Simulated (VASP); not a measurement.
# Ga (Cmce) in VASP: single point with PBEsol

Aim: the single point of Ga with PBEsol.

All numbers are computed with VASP 6.6.1; they aren't measurements. Logs are shortened: lines on timing, memory, paths and dates and some standing lists are left out, and cuts for length are marked.

## (1) The cell of the first run

It takes space group Cmce (No. 64, orthorhombic). The conventional cell has a = 4.467 Å, b = 7.602 Å, c = 4.490 Å, α = 90.00°, β = 90.00°, γ = 90.00°. Ga (site symmetry m) has 7 Ga at 2.48 to 2.75 Å within 3.3 Å.

## (2) Single point, PBEsol

Contents of INCAR:

```
SYSTEM = Ga
PREC = Accurate
ENCUT = 520
EDIFF = 1E-7
ISMEAR = 0
SIGMA = 0.05
LREAL = .FALSE.
LASPH = .TRUE.
NELM = 80
ALGO = Normal
ISIF = 2
LWAVE = .FALSE.
LCHARG = .FALSE.
GGA = PS
NBANDS = 34
```

Contents of KPOINTS:

```
Automatic mesh
0
G
  12 12 10
  0 0 0
```

Contents of POSCAR:

```
Ga
1.0
    2.2334116686     -3.8008289271      0.0000000000
    2.2334116686      3.8008289271      0.0000000000
    0.0000000000      0.0000000000      4.4898837162
Ga
4
Direct
    0.3439637641      0.6560362359      0.5821124596
    0.6560362359      0.3439637641      0.4178875404
    0.8439637641      0.1560362359      0.9178875404
    0.1560362359      0.8439637641      0.0821124596
```

Potentials or basis: VASP PAW PBE potentials, release 64 (Ga_d).

Launch:

```sh
$ cat potpaw_PBE.64/Ga_d/POTCAR > POTCAR
$ mpirun -np 1 vasp_std > vasp.out
```

OUTCAR:

```text
SYSTEM = Ga
   PREC = Accurate
   ENCUT = 520
   EDIFF = 1E-7
   ISMEAR = 0
   LREAL = .FALSE.
   LASPH = .TRUE.
   NELM = 80
   ISIF = 2
   GGA = PS

 ion  position               nearest neighbor table
   1  0.344  0.656  0.582-   2 2.48   4 2.66   4 2.66   3 2.69   3 2.69   2 2.75   2 2.75
   2  0.656  0.344  0.418-   1 2.48   3 2.66   3 2.66   4 2.69   4 2.69   1 2.75   1 2.75
   3  0.844  0.156  0.918-   4 2.48   2 2.66   2 2.66   1 2.69   1 2.69   4 2.75   4 2.75
   4  0.156  0.844  0.082-   3 2.48   1 2.66   1 2.66   2 2.69   2 2.69   3 2.75   3 2.75

  LATTYP: Found a base centered orthorhombic cell.
 ALAT       =     4.4668233372
 B/A-ratio  =     1.7018040071
 C/A-ratio  =     1.0051625903

  Lattice vectors:

 A1 = (   2.2334116686,  -3.8008289271,   0.0000000000)
 A2 = (   2.2334116686,   3.8008289271,   0.0000000000)
 A3 = (   0.0000000000,   0.0000000000,   4.4898837162)

Analysis of symmetry for initial positions (statically):
=====================================================================
 Subroutine PRICEL returns:
 Original cell was already a primitive cell.

 Routine SETGRP: Setting up the symmetry group for a
 base centered orthorhombic supercell.

 Subroutine GETGRP returns: Found  8 space group operations
 (whereof  4 operations were pure point group operations)
 out of a pool of  8 trial point group operations.

The static configuration has the point symmetry C_2h.
 The point group associated with its full space group is D_2h.

Analysis of symmetry for dynamics (positions and initial velocities):
=====================================================================
 Subroutine PRICEL returns:
 Original cell was already a primitive cell.

 Routine SETGRP: Setting up the symmetry group for a
 base centered orthorhombic supercell.

 Subroutine GETGRP returns: Found  8 space group operations
 (whereof  4 operations were pure point group operations)
 out of a pool of  8 trial point group operations.

The dynamic configuration has the point symmetry C_2h.
 The point group associated with its full space group is D_2h.

 Subroutine INISYM returns: Found  8 space group operations
 (whereof  4 operations are pure point group operations),
 and found     1 'primitive' translations

----------------------------------------------------------------------------------------

                                     Primitive cell

  volume of cell :      76.2276

  direct lattice vectors                    reciprocal lattice vectors
     2.233411669 -3.800828927  0.000000000     0.223872745 -0.131550251  0.000000000
     2.233411669  3.800828927  0.000000000     0.223872745  0.131550251  0.000000000
     0.000000000  0.000000000  4.489883716     0.000000000  0.000000000  0.222722917

  length of vectors
     4.408449638  4.408449638  4.489883716     0.259662231  0.259662231  0.222722917

  position of ions in fractional coordinates (direct lattice)
     0.343963764  0.656036236  0.582112460
     0.656036236  0.343963764  0.417887540
     0.843963764  0.156036236  0.917887540
     0.156036236  0.843963764  0.082112460

  ion indices of the primitive-cell ions
   primitive index   ion index
                 1           1
                 2           2
                 3           3
                 4           4

----------------------------------------------------------------------------------------

 KPOINTS: Automatic mesh

Automatic generation of k-mesh.
 Grid dimensions read from file:
 generate k-points for:   12   12   10

 Generating k-lattice:

  Cartesian coordinates                     Fractional coordinates (reciprocal lattice)
     0.018656062 -0.010962521  0.000000000     0.083333333  0.000000000  0.000000000
     0.018656062  0.010962521  0.000000000     0.000000000  0.083333333  0.000000000
     0.000000000  0.000000000  0.022272292     0.000000000  0.000000000  0.100000000

  Length of vectors
     0.021638519  0.021638519  0.022272292

  Shift w.r.t. Gamma in fractional coordinates (k-lattice)
     0.000000000  0.000000000  0.000000000

 Subroutine IBZKPT returns following result:
 ===========================================

 Found    258 irreducible k-points:

 Following reciprocal coordinates:
            Coordinates               Weight
  0.000000  0.000000  0.000000      1.000000
  0.083333  0.000000  0.000000      4.000000
  0.166667  0.000000  0.000000      4.000000
  0.250000  0.000000  0.000000      4.000000
  0.333333  0.000000  0.000000      4.000000
  0.416667 -0.000000  0.000000      4.000000
[... 16 lines left out ...]
  0.500000  0.166667  0.000000      4.000000
 -0.416667  0.166667  0.000000      4.000000
 [... further k-points ...]
   k-points           NKPTS =    258   k-points in BZ     NKDIM =    258   number of bands    NBANDS=     34
   number of dos      NEDOS =    301   number of ions     NIONS =      4
   total plane-waves  NPLWV =  46656
   dimension x,y,z NGX =    36 NGY =   36 NGZ =   36
   dimension x,y,z NGXF=    72 NGYF=   72 NGZF=   72
   ions per type =               4
   NGX,Y,Z   is equivalent  to a cutoff of  13.58, 13.58, 13.33 a.u.
   NGXF,Y,Z  is equivalent  to a cutoff of  27.15, 27.15, 26.66 a.u.
 SYSTEM =  Ga
   PREC   = accura    normal or accurate (medium, high low for compatibility)
   ISTART =      0    job   : 0-new  1-cont  2-samecut
   ICHARG =      2    charge: 1-file 2-atom 10-const
   ISPIN  =      1    spin polarized calculation?
   LNONCOLLINEAR =      F non collinear calculations
   LSORBIT =      F    spin-orbit coupling
   LASPH  =      T    aspherical Exc in radial PAW
   ENCUT  =  520.0 eV  38.22 Ry    6.18 a.u.   8.20  8.20  8.35*2*pi/ulx,y,z
   NELM   =     80;   NELMIN=  2; NELMDL= -5     # of ELM steps
   EDIFF  = 0.1E-06   stopping-criterion for ELM
   LREAL  =      F    real-space projection
   EDIFFG = 0.1E-05   stopping-criterion for IOM
   NSW    =      0    number of steps for IOM
   IBRION =     -1    ionic relax: 0-MD 1-quasi-New 2-CG
   NFREE  =      0    steps in history (QN), initial steepest desc. (CG)
   ISIF   =      2    stress and relaxation
   ISYM   =      2    0-nonsym 1-usesym 2-fastsym
   POTIM  = 0.5000    time-step for ionic-motion
   TEBEG  =    0.0;   TEEND  =   0.0 temperature during run
   PSTRESS=    0.0 pullay stress
   NELECT =      52.0000    total number of electrons
   NUPDOWN=      -1.0000    fix difference up-down
   EMIN   =  10.00;   EMAX   =-10.00  energy-range for DOS
   EFERMI =   0.00;   METHOD = LEGACY
   ISMEAR =     0;   SIGMA  =   0.05  broadening in eV -4-tet -1-fermi 0-gaus
   EFERMI_NEDOS =   21; number of points for ismear=-14 and -15
   IALGO  =     38    algorithm
   IMIX   =      4    mixing-type and parameters
     AMIX     =   0.40;   BMIX     =  1.00
     AMIX_MAG =   1.60;   BMIX_MAG =  1.00
  volume/ion in A,a.u.               =      19.06       128.60
  Fermi-wavevector in a.u.,A,eV,Ry     =   1.441137  2.723354 28.257604  2.076875
  Thomas-Fermi vector in A             =   2.559803
   LORBIT       =      0    0 simple, 1 ext, 2 COOP (PROOUT), +10 PAW based schemes
   GGA     = PS    functional components
   LHFCALC =     F    Hartree Fock is set to
   AEXX    =    0.0000 exact exchange contribution
   IVDW    =     0    specifies the selected vdW correction
   LEPSILON=     F    determine dielectric tensor
   LRPA    =     F    only Hartree local field effects (RPA)
 non-spin polarized calculation
 Gauss-broadening in eV      SIGMA  =   0.05
  energy-cutoff  :      520.00
  volume of cell :       76.23
 maximum number of plane-waves:      2073
 NGX is ok and might be reduce to    36

 number of electron      52.0000006 magnetization

 Free energy of the ion-electron system (eV)
  ---------------------------------------------------
  ext. energy  EPLUGINS =         0.00000000
  ---------------------------------------------------
  free energy    TOTEN  =       -13.41229642 eV

  energy without entropy =      -13.41135875  energy(sigma->0) =      -13.41182758

 E-fermi :   5.0760     XC(G=0): -10.9390

 val. band max:        5.0751467620   @ k =   0.0000   0.0000   0.5000
 cond. band min:       5.0804001657   @ k =  -0.3333   0.3333   0.4000
 fundamental gap:      0.0052534038
 Fermi energy:         5.0760362843

 k-point     1 :       0.0000    0.0000    0.0000
  band No.  band energies     occupation
      1     -10.0222      2.00000
      2     -10.0118      2.00000
      3      -9.9728      2.00000
      4      -9.9553      2.00000
      5      -9.9389      2.00000
      6      -9.9147      2.00000
[... 26 lines left out ...]
     33      11.9914      0.00000
     34      12.6797      0.00000

 k-point     2 :       0.0833    0.0000    0.0000
  band No.  band energies     occupation
      1     -10.0237      2.00000
      2     -10.0085      2.00000
      3      -9.9749      2.00000
      4      -9.9588      2.00000
      5      -9.9336      2.00000
      6      -9.9125      2.00000
[... 26 lines left out ...]
     33      12.2734      0.00000
     34      12.5449      0.00000

 k-point     3 :       0.1667    0.0000    0.0000
  band No.  band energies     occupation
      1     -10.0254      2.00000
      2      -9.9992      2.00000
      3      -9.9818      2.00000
      4      -9.9671      2.00000
      5      -9.9246      2.00000
      6      -9.9015      2.00000
[... 26 lines left out ...]
     33      11.7066      0.00000
     34      12.4676      0.00000
[... 704 lines left out ...]
 k-point    23 :       0.5000    0.1667    0.0000
  band No.  band energies     occupation
      1     -10.0412      2.00000
      2     -10.0274      2.00000
      3      -9.9758      2.00000
      4      -9.9494      2.00000
      5      -9.9378      2.00000
      6      -9.8908      2.00000
[... 26 lines left out ...]
     33      12.4210      0.00000
     34      14.0135      0.00000

 k-point    24 :      -0.4167    0.1667    0.0000
  band No.  band energies     occupation
      1     -10.0335      2.00000
      2     -10.0332      2.00000
      3      -9.9670      2.00000
      4      -9.9571      2.00000
      5      -9.9441      2.00000
      6      -9.8932      2.00000
[... 26 lines left out ...]
     33      12.5421      0.00000
     34      13.4659      0.00000

 [... further k-points ...]

------------------------ aborting loop because EDIFF is reached ----------------------------------------

  FORCE on cell =-STRESS in cart. coord.  units (eV):
  Direction    XX          YY          ZZ          XY          YZ          ZX
  --------------------------------------------------------------------------------------
  -------------------------------------------------------------------------------------
  Total        0.0398073      0.0002121      0.0616858      0.0000000     -0.0000000      0.0000000
  in kB        0.8366832      0.0044587      1.2965333      0.0000000     -0.0000000      0.0000000
  external PRESSURE =       0.7125584 kB  Pullay stress =       0.0000000 kB

 VOLUME and BASIS-vectors are now :
 -----------------------------------------------------------------------------
  energy-cutoff  :      520.00
  volume of cell :       76.23
      direct lattice vectors                 reciprocal lattice vectors
     2.233411669 -3.800828927  0.000000000     0.223872745 -0.131550251  0.000000000
     2.233411669  3.800828927  0.000000000     0.223872745  0.131550251  0.000000000
     0.000000000  0.000000000  4.489883716     0.000000000  0.000000000  0.222722917

 POSITION                                       TOTAL-FORCE (eV/Angst)
 -----------------------------------------------------------------------------------
      2.23341      1.18613      2.61362         0.000000     -0.010539      0.007534
      2.23341     -1.18613      1.87627         0.000000      0.010539     -0.007534
      2.23341     -2.61469      4.12121         0.000000     -0.010539     -0.007534
      2.23341      2.61469      0.36868         0.000000      0.010539      0.007534
 -----------------------------------------------------------------------------------
    total drift:                                0.000000      0.000000     -0.000000

  FREE ENERGIE OF THE ION-ELECTRON SYSTEM (eV)
  ---------------------------------------------------
  free  energy   TOTEN  =       -13.4122964150 eV

  energy  without entropy=      -13.4113587525  energy(sigma->0) =      -13.41182758
```

Run time: 13 min. Hardware: 1 thread of Intel Xeon 8481C, shared host; peak memory 0.55 GiB.

What came out:

* Free energy: -13.4123 eV
* Pressure: 0.1 GPa
* Largest force: 0.013 eV/Å
* Band gap on the k mesh: zero (bands 26 and 27 overlap by 1.36 eV)

Forces in eV/Å, atoms in the order of the input:
```
Ga   0.000 -0.011  0.008
Ga   0.000  0.011 -0.008
Ga   0.000 -0.011 -0.008
Ga   0.000  0.011  0.008
```

Stress tensor (GPa, compression positive):
```
0.08 0.00 0.00
0.00 0.00 0.00
0.00 0.00 0.13
```

Caveat: the PAW data sets were made with another functional, which shifts forces and pressure a little.
